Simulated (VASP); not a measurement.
**PaSb: single point with PBE**

The system is PaSb.

```xyz
2
Lattice="0.0000 3.2478 3.2478 3.2478 0.0000 3.2478 3.2478 3.2478 0.0000" Properties=species:S:1:pos:R:3 pbc="T T T"
Pa    3.2478    3.2478    3.2478
Sb    0.0000    0.0000    0.0000
```

- Program: VASP 6.6.1
- Task: single point
- Functional: PBE
- Potentials or basis: VASP PAW PBE potentials, release 64 (Pa, Sb)
- Cutoff: 520 eV
- k mesh: 6 × 6 × 6
- Occupations: gaussian, width 0.05 eV
- Spin: collinear spin
- Starting moments: [2.0, 0.0] μB

```
Pressure                                              : -8.3 GPa
Net moment                                            : 1.28 μB per cell
Site moments                                          : Pa +1.11; Sb -0.04 μB
Valence electrons inside the program's atomic spheres : Pa 10.30; Sb 2.51
```

Levels at points of the mesh, in eV from the Fermi level:
Spin up:
```
           k point  band 7  band 8  band 9  band 10  band 11  band 12
(0.00, 0.00, 0.00)   -1.30   -1.30    0.01     0.10     0.10     0.10
(0.50, 0.00, 0.00)   -2.66   -2.66   -0.08    -0.02    -0.02     0.32
(0.50, 0.50, 0.00)   -1.53   -1.53   -1.43     0.04     0.19     0.21
```
Spin down:
| k point | band 5 | band 6 | band 7 | band 8 | band 9 | band 10 | band 11 | band 12 |
| --- | --- | --- | --- | --- | --- | --- | --- | --- |
| (0.00, 0.00, 0.00) | -9.99 | -1.10 | -1.10 | -1.10 | 0.45 | 0.45 | 0.45 | 0.49 |
| (0.50, 0.00, 0.00) | -8.51 | -4.43 | -2.55 | -2.55 | 0.40 | 0.67 | 0.67 | 0.88 |
| (0.50, 0.50, 0.00) | -9.25 | -2.31 | -1.35 | -1.35 | -1.10 | 0.72 | 0.77 | 0.83 |

Run time: 32 s on 1 thread of Intel(R) Xeon(R) 6975P-C (Granite Rapids), on a shared host, peak memory 0.26 GiB.

Caveat: the cell stands under tension; spin-orbit coupling is left out, which moves the levels of the heavy elements.
